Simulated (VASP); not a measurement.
# Si13Ge3 (P1) in VASP: single point with HSE06

Aim: the single point of Si13Ge3 with HSE06.

Everything below comes from runs of VASP 6.6.1. Logs are shortened: lines on timing, memory, paths and dates and some standing lists are left out, and cuts for length are marked.

## Step 1: The cell of the first run

The typed cell holds 64 atoms: a = 10.943 Å, b = 10.943 Å, c = 10.943 Å, α = 90.00°, β = 90.00°, γ = 90.00°.

## Step 2: Single point, HSE06

Input file POSCAR:

```
Si13Ge3
1.0
   10.9434860000      0.0000000000      0.0000000000
    0.0000000000     10.9434860000      0.0000000000
    0.0000000000      0.0000000000     10.9434860000
Ge Si
12 52
Direct
    0.0001060000      0.9998420000      0.9999010000
    0.9989390000      0.0001740000      0.5009770000
    0.0000560000      0.4996190000      0.5001080000
    0.5005530000      0.9990930000      0.9993640000
    0.2519090000      0.7493430000      0.5011450000
    0.3746180000      0.3754630000      0.6239920000
    0.8752960000      0.3754140000      0.1246870000
    0.2510990000      0.9999170000      0.2496490000
    0.0001350000      0.2509520000      0.7508170000
    0.9992420000      0.7492400000      0.2493850000
    0.5009310000      0.2514760000      0.2505570000
    0.6240930000      0.3750290000      0.8747550000
    0.0015240000      0.5019920000      0.9987940000
    0.5011100000      0.9998320000      0.5006310000
    0.4985100000      0.5022920000      0.0012630000
    0.5021720000      0.5020140000      0.4989480000
    0.1259410000      0.1285160000      0.1250170000
    0.1279110000      0.1250210000      0.6257880000
    0.1268120000      0.6239810000      0.1234460000
    0.1249570000      0.6254140000      0.6291000000
    0.6278800000      0.1243830000      0.1260130000
    0.6258010000      0.1239580000      0.6247450000
    0.6250060000      0.6255290000      0.1250290000
    0.6252410000      0.6260690000      0.6248570000
    0.2501640000      0.2513960000      0.9992340000
    0.2487520000      0.2480110000      0.4979840000
    0.2503220000      0.7490880000      0.9986990000
    0.7496870000      0.2469100000      0.9994220000
    0.7490990000      0.2499640000      0.4997400000
    0.7497980000      0.7488260000      0.9993020000
    0.7487700000      0.7504870000      0.4998630000
    0.3739470000      0.3767150000      0.1233180000
    0.3751560000      0.8712260000      0.1242940000
    0.3785470000      0.8768010000      0.6272690000
    0.8719770000      0.3746190000      0.6246250000
    0.8717190000      0.8745300000      0.1246330000
    0.8733570000      0.8728830000      0.6263470000
    0.2511030000      0.9993980000      0.7498010000
    0.2501560000      0.4991760000      0.2488820000
    0.2499150000      0.5018070000      0.7524240000
    0.7496630000      0.9993400000      0.2505930000
    0.7494590000      0.9984490000      0.7489840000
    0.7483710000      0.5016850000      0.2509220000
    0.7509270000      0.5019990000      0.7486550000
    0.3765500000      0.1247220000      0.3781460000
    0.3733480000      0.1258800000      0.8740970000
    0.3771570000      0.6230660000      0.3726330000
    0.3760470000      0.6261810000      0.8750920000
    0.8735590000      0.1263110000      0.3739320000
    0.8722270000      0.1234760000      0.8740030000
    0.8718940000      0.6250910000      0.3754490000
    0.8757540000      0.6253860000      0.8750320000
    0.0009100000      0.2492710000      0.2510390000
    0.9993550000      0.7501600000      0.7507350000
    0.4992590000      0.2466170000      0.7485600000
    0.5005600000      0.7494430000      0.2494970000
    0.5008760000      0.7496310000      0.7499990000
    0.1265890000      0.3733980000      0.3731950000
    0.1268220000      0.3779910000      0.8770890000
    0.1250070000      0.8746640000      0.3754420000
    0.1267320000      0.8736600000      0.8733430000
    0.6271450000      0.3777080000      0.3772050000
    0.6244390000      0.8751480000      0.3751350000
    0.6268710000      0.8727050000      0.8731730000
```

Input file INCAR.step1:

```
SYSTEM = Si13Ge3
ALGO     = Normal         ! electronic algorithm
EDIFF    = 1E-5           ! SCF threshold, eV
ENCUT    = 520            ! plane-wave cutoff, eV
GGA      = PE             ! functional
ISIF     = 2              ! what is computed and relaxed
ISMEAR   = -1             ! smearing method
LASPH    = .True.         ! aspherical terms in the spheres
LCHARG   = .False.        ! write CHGCAR
LREAL    = Auto         
LUSENCCL = .False.      
LWAVE    = .True.         ! write WAVECAR
NBANDS   = 226            ! bands
NELM     = 80             ! most SCF steps
PREC     = Accurate       ! precision mode
SIGMA    = 0.05           ! smearing width, eV
```

Input file INCAR.step2:

```
SYSTEM = Si13Ge3
ALGO     = Normal         ! electronic algorithm
EDIFF    = 1E-6           ! SCF threshold, eV
ENCUT    = 520            ! plane-wave cutoff, eV
GGA      = PE             ! functional
HFSCREEN = 0.2079         ! screening, 1/A
ISIF     = 2              ! what is computed and relaxed
ISMEAR   = -1             ! smearing method
ISTART   = 1            
LASPH    = .True.         ! aspherical terms in the spheres
LCHARG   = .False.        ! write CHGCAR
LHFCALC  = .True.         ! exact exchange
LREAL    = Auto         
LUSENCCL = .False.      
LWAVE    = .False.        ! write WAVECAR
NBANDS   = 226            ! bands
NELM     = 80             ! most SCF steps
PREC     = Accurate       ! precision mode
PRECFOCK = Fast         
SIGMA    = 0.05           ! smearing width, eV
```

Input file KPOINTS:

```
k-points
0
Gamma
  1 1 1
  0 0 0
```

Potentials or basis: VASP PAW PBE potentials, release 64 (Ge_d, Si).

Run with:

```
cat potpaw_PBE.64/Ge_d/POTCAR potpaw_PBE.64/Si/POTCAR > POTCAR
cp INCAR.step1 INCAR
mpirun -np 1 vasp_gam > vasp.out
cp INCAR.step2 INCAR
mpirun -np 1 vasp_gam > vasp.out
```

OUTCAR:

```text
SYSTEM = Si13Ge3
   EDIFF = 1E-6
   ENCUT = 520
   GGA = PE
   HFSCREEN = 0.2079
   ISIF = 2
   ISMEAR = -1
   ISTART = 1
   LASPH = .True.
   LHFCALC = .True.
   LREAL = Auto
   NELM = 80
   PREC = Accurate
   PRECFOCK = Fast

 ion  position               nearest neighbor table
   1  0.000  1.000  1.000-  50 2.38  36 2.39  61 2.40  17 2.40
   2  0.999  0.000  0.501-  60 2.38  37 2.39  49 2.39  18 2.39
   3  0.000  0.500  0.500-  35 2.39  51 2.39  58 2.40  20 2.40
   4  0.501  0.999  0.999-  33 2.39  64 2.39  46 2.40  21 2.40
   5  0.252  0.749  0.501-  60 2.39  20 2.39  47 2.40  34 2.40
   6  0.375  0.375  0.624-  55 2.39  16 2.40  26 2.40  40 2.40
[... 56 lines left out ...]
  63  0.624  0.875  0.375-  14 2.36  31 2.36  41 2.36  56 2.37
  64  0.627  0.873  0.873-  57 2.35  42 2.35  30 2.36   4 2.39

  LATTYP: Found a simple cubic cell.
 ALAT       =    10.9434860000

  Lattice vectors:

 A1 = (  10.9434860000,   0.0000000000,   0.0000000000)
 A2 = (   0.0000000000,  10.9434860000,   0.0000000000)
 A3 = (   0.0000000000,   0.0000000000,  10.9434860000)

Analysis of symmetry for initial positions (statically):
=====================================================================
 Subroutine PRICEL returns:
 Original cell was already a primitive cell.

 Routine SETGRP: Setting up the symmetry group for a
 simple cubic supercell.

 Subroutine GETGRP returns: Found  1 space group operations
 (whereof  1 operations were pure point group operations)
 out of a pool of 48 trial point group operations.

The static configuration has the point symmetry C_1 .

Analysis of symmetry for dynamics (positions and initial velocities):
=====================================================================
 Subroutine PRICEL returns:
 Original cell was already a primitive cell.

 Routine SETGRP: Setting up the symmetry group for a
 simple cubic supercell.

 Subroutine GETGRP returns: Found  1 space group operations
 (whereof  1 operations were pure point group operations)
 out of a pool of 48 trial point group operations.

The dynamic configuration has the point symmetry C_1 .

 Subroutine INISYM returns: Found  1 space group operations
[... 204 lines left out ...]
   ISYM   =      3    0-nonsym 1-usesym 2-fastsym
   POTIM  = 0.5000    time-step for ionic-motion
   TEBEG  =    0.0;   TEEND  =   0.0 temperature during run
   PSTRESS=    0.0 pullay stress
   NELECT =     376.0000    total number of electrons
   NUPDOWN=      -1.0000    fix difference up-down
   EMIN   =  10.00;   EMAX   =-10.00  energy-range for DOS
   EFERMI =   0.00;   METHOD = LEGACY
   ISMEAR =    -1;   SIGMA  =   0.05  broadening in eV -4-tet -1-fermi 0-gaus
   EFERMI_NEDOS =   21; number of points for ismear=-14 and -15
   IALGO  =     38    algorithm
   IMIX   =      1    mixing-type and parameters
     AMIX     =   0.40;   BMIX     =  1.00
     AMIX_MAG =   1.60;   BMIX_MAG =  1.00
  volume/ion in A,a.u.               =      20.48       138.19
  Fermi-wavevector in a.u.,A,eV,Ry     =   1.079730  2.040393 15.861896  1.165816
  Thomas-Fermi vector in A             =   2.215702
   LORBIT       =      0    0 simple, 1 ext, 2 COOP (PROOUT), +10 PAW based schemes
   GGA     = PE    functional components
   LHFCALC =     T    Hartree Fock is set to
   PRECFOCK=fast      Normal, Fast or Accurate (Low or Medium for compatibility)
   ENCUT4O =  -1.0   cutoff for four orbital integrals eV
   NKREDX  =     1    reduce k-point grid by
   NKREDY  =     1    reduce k-point grid by
   NKREDZ  =     1    reduce k-point grid by
   AEXX    =    0.2500 exact exchange contribution
   HFSCREEN=    0.2079 screening length (either q_TF or 0.3 A-1)
   HFSCREENC=   0.2079 screening length for correlation (either q_TF or 0.3 A-1)
   ENCUTFOCK=  -1.0 apply spherical cutoff to Coloumb kernel
   IVDW    =     0    specifies the selected vdW correction
   LEPSILON=     F    determine dielectric tensor
   LRPA    =     F    only Hartree local field effects (RPA)
 non-spin polarized calculation
  energy-cutoff  :      520.00
  volume of cell :     1310.59
 maximum number of plane-waves:     17757
 NGX is ok and might be reduce to    84

 number of electron     376.0000218 magnetization

 Free energy of the ion-electron system (eV)
  ---------------------------------------------------
  ext. energy  EPLUGINS =         0.00000000
  ---------------------------------------------------
  free energy    TOTEN  =      -383.93884583 eV

  energy without entropy =     -383.93880861  energy(sigma->0) =     -383.93882722

 E-fermi :   5.9391     XC(G=0):  -7.9141

 val. band max:        5.3420815146   @ k =   0.0000   0.0000   0.0000
 cond. band min:       6.5162158091   @ k =   0.0000   0.0000   0.0000
 fundamental gap:      1.1741342945
 Fermi energy:         5.9390640448

 k-point     1 :       0.0000    0.0000    0.0000
  band No.  band energies     occupation
      1     -21.8873      2.00000
      2     -21.8851      2.00000
      3     -21.8848      2.00000
      4     -21.8841      2.00000
      5     -21.8838      2.00000
      6     -21.8831      2.00000
[... 192 lines left out ...]
    199       7.1116      0.00000
    200       7.1362      0.00000
 [bands above 200 left out]

------------------------ aborting loop because EDIFF is reached ----------------------------------------

  FORCE on cell =-STRESS in cart. coord.  units (eV):
  Direction    XX          YY          ZZ          XY          YZ          ZX
  --------------------------------------------------------------------------------------
  -------------------------------------------------------------------------------------
  Total        6.7679067      6.8600971      6.8675758     -0.4972371     -0.5327302     -0.3289917
  in kB        8.2736641      8.3863655      8.3955081     -0.6078649     -0.6512547     -0.4021874
  external PRESSURE =       8.3518459 kB  Pullay stress =       0.0000000 kB

 VOLUME and BASIS-vectors are now :
 -----------------------------------------------------------------------------
  energy-cutoff  :      520.00
  volume of cell :     1310.59
      direct lattice vectors                 reciprocal lattice vectors
    10.943486000  0.000000000  0.000000000     0.091378561  0.000000000  0.000000000
     0.000000000 10.943486000  0.000000000     0.000000000  0.091378561  0.000000000
     0.000000000  0.000000000 10.943486000     0.000000000  0.000000000  0.091378561

 POSITION                                       TOTAL-FORCE (eV/Angst)
 -----------------------------------------------------------------------------------
      0.00116     10.94176     10.94240         0.000320      0.030708      0.005516
     10.93187      0.00190      5.48243         0.057626      0.003112      0.016342
      0.00061      5.46757      5.47292         0.003731      0.000841      0.028810
      5.47779     10.93356     10.93653         0.036109      0.004048      0.023224
      2.75676      8.20042      5.48427         0.023284      0.030408      0.012536
      4.09963      4.10887      6.82865        -0.044289     -0.021503     -0.041152
[... 56 lines left out ...]
      6.83354      9.57717      4.10528        -0.029889     -0.015608     -0.035542
      6.86015      9.55043      9.55556        -0.005574     -0.011399     -0.019394
 -----------------------------------------------------------------------------------
    total drift:                               -0.001951      0.008295     -0.002905

  FREE ENERGIE OF THE ION-ELECTRON SYSTEM (eV)
  ---------------------------------------------------
  free  energy   TOTEN  =      -383.9388458302 eV

  energy  without entropy=     -383.9388086054  energy(sigma->0) =     -383.93882722
```

Run time: 10 min. Hardware: 1 × NVIDIA H100 80GB with 1 thread of Intel Xeon Platinum 8481C at 2.70GHz (Sapphire Rapids), shared host; peak memory 1.7 GiB.

Results:

| Property | Result |
| --- | --- |
| Free energy | -383.9388 eV |
| Pressure | 0.8 GPa |
| Largest force | 0.096 eV/Å |
| Band gap on the k mesh | 1.17 eV |

Forces in eV/Å, atoms in the order of the input:
```
Ge   0.000  0.031  0.006
Ge   0.058  0.003  0.016
Ge   0.004  0.001  0.029
Ge   0.036  0.004  0.023
Ge   0.023  0.030  0.013
Ge  -0.044 -0.022 -0.041
Ge  -0.031 -0.029 -0.013
Ge   0.023  0.010  0.050
Ge   0.012  0.010  0.036
Ge   0.000  0.002  0.015
Ge   0.027  0.022  0.039
Ge  -0.010 -0.033 -0.021
Si   0.045  0.023  0.000
Si   0.052  0.026  0.040
Si   0.005  0.015  0.017
Si   0.021  0.017  0.010
Si  -0.041 -0.033 -0.033
Si  -0.031 -0.044 -0.046
Si   0.004 -0.015 -0.035
Si  -0.018 -0.041 -0.025
Si  -0.037 -0.028 -0.051
Si  -0.029 -0.017 -0.050
Si  -0.031 -0.010 -0.003
Si  -0.018  0.003 -0.030
Si   0.029  0.051  0.032
Si   0.056  0.057  0.053
Si   0.024  0.001  0.033
Si   0.052  0.006  0.036
Si   0.028  0.010  0.037
Si   0.002  0.022  0.015
Si   0.019 -0.018  0.034
Si  -0.021 -0.021 -0.019
Si  -0.007 -0.012 -0.006
Si  -0.057 -0.045 -0.054
Si  -0.004  0.012  0.005
Si  -0.016  0.001  0.003
Si  -0.030 -0.014 -0.012
Si   0.012  0.059  0.041
Si   0.039  0.020  0.010
Si   0.012  0.043  0.035
Si   0.024  0.033  0.014
Si   0.021  0.014  0.041
Si   0.005  0.022  0.023
Si   0.015 -0.004 -0.005
Si  -0.047 -0.039 -0.051
Si  -0.038 -0.014 -0.041
Si  -0.013 -0.018 -0.001
Si  -0.045 -0.026 -0.024
Si  -0.034 -0.004 -0.029
Si  -0.023  0.014 -0.017
Si  -0.034  0.038 -0.009
Si  -0.013 -0.021 -0.030
Si   0.043  0.001  0.012
Si   0.037  0.015  0.015
Si   0.035  0.025  0.053
Si   0.016  0.023  0.019
Si   0.050  0.014  0.027
Si  -0.011 -0.039 -0.011
Si  -0.043 -0.052 -0.047
Si  -0.019  0.001 -0.009
Si  -0.007 -0.023 -0.017
Si  -0.040 -0.029 -0.048
Si  -0.030 -0.016 -0.036
Si  -0.006 -0.011 -0.019
```

Stress tensor (GPa, compression positive):
```
 0.83 -0.06 -0.04
-0.06  0.84 -0.07
-0.04 -0.07  0.84
```

Caveat: the k points lie up to 0.57 Å⁻¹ apart; the PAW data sets were made with another functional, which shifts forces and pressure a little. A k mesh can miss the band edges.
